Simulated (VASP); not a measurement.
Set up this calculation in VASP 6.6.1, as the native input.

```yaml
Task: single point
Functional: LDA
Potentials_or_basis: VASP PAW LDA potentials, release 64 (Ge_d, Cl)
Cutoff: 500 eV
k_mesh: 5 × 5 × 3
Occupations: fermi-dirac, width 0.02 eV
Spin: no spin polarisation
Dipole_correction: no
Further_INCAR_settings: ALGO = Normal; EDIFF = 1e-06; NBANDS = 21
```

The structure of GeCl2 lies in POSCAR:

```
GeCl2
1.0
    3.8180336005      0.0000000000      0.0000000000
   -1.9090168002      3.3065140905      0.0000000000
    0.0000000000      0.0000000000      5.7118156313
Ge Cl
1 2
Direct
    0.0000000000      0.0000000000      0.0000000000
    0.3333333333      0.6666666667      0.2576920642
    0.6666666667      0.3333333333      0.7423079358
```

These files were run (other wordings do the same):

INCAR

```
SYSTEM = GeCl2
  PREC = Accurate
  ENCUT = 500
  EDIFF = 1E-6
  ISMEAR = -1
  SIGMA = 0.02
  LREAL = .False.
  LASPH = .True.
  NELM = 120
  ALGO = Normal
  ISIF = 2
  LWAVE = .False.
  LCHARG = .True.
  LELF = .True.
  LVHAR = .True.
  NBANDS = 21
  GGA_COMPAT = .False.
```

KPOINTS

```
regular mesh
0
Gamma
  5 5 3
  0 0 0
```

Potentials or basis: VASP PAW LDA potentials, release 64 (Ge_d, Cl).

Run with:

```bash
$ cat potpaw_LDA.64/Ge_d/POTCAR potpaw_LDA.64/Cl/POTCAR > POTCAR
$ mpirun -np 1 vasp_std > vasp.out
```

Results of the run:

| Quantity | Value |
| --- | --- |
| Pressure | -0.7 GPa |
| Largest force | 0.068 eV/Å |
| Band gap on the k mesh | 2.43 eV (least direct gap 2.61 eV) |

Wall time 13 s on 1 thread of Intel Xeon 8259CL, on a shared host, peak memory 0.16 GiB.
